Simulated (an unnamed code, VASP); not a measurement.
# Rh in VASP and in the unnamed code

```
Rh
1.0
     2.73098    0.00000    0.00000
    -1.36549    2.36510    0.00000
     0.00000    0.00000    4.42849
Rh
2
Direct
  0.74835 0.39313 0.72742
  0.33333 0.66667 0.25000
```

Alike in both runs: task single point; functional PBEsol; k mesh 18 × 18 × 12; occupations gaussian, width 0.15 eV; no spin polarisation.

```csv
,VASP,unnamed code
version,VASP 6.6.1,unnamed code
potentials or method,"VASP PAW PBE potentials, release 64 (Rh_pv)","scalar-relativistic, plane waves, PAW"
plane-wave cutoff (eV),520,420
valence electrons in the cell,30,34
```

The unnamed code gave:

* gap on the k mesh at the Fermi level (eV): none
* pressure (GPa): -11.0
* traceless stress, the component that is largest in VASP (GPa): -2.21
* rms of the force components (eV/Å): 0.704

Task: What did VASP give for the same quantities?

Result: gap on the k mesh at the Fermi level (eV): none; pressure (GPa): -11.0; traceless stress, the component that is largest in VASP (GPa): -2.22; rms of the force components (eV/Å): 0.706.

VASP's potentials were made for PBE, not for PBEsol. Atom by atom the forces differ by 0.002 eV/Å (rms over components). A gap of «none» marks a metal or a gap that the smearing closes. VASP's potentials hold 30 valence electrons a cell and the unnamed code's 34, so a difference there can come from the potentials and not from the codes.

Run times:

|  | VASP | unnamed code |
| --- | --- | --- |
| wall time | not given | 48 s |
| run on | 1 core | 1 thread |
| processor | AMD EPYC 7571 | Arm Neoverse V1 |
| launch command | `mpirun -np 1 vasp_std > vasp.out` | `dft run input.yaml --threads 1 --pin off --max-ram 2560MiB --backend cpu --events-out ev --progress --plain --runs-dir out` |

Each run was timed once on a shared host, so it is rough. A time includes anything else that the run computed. The unnamed code was a development build.
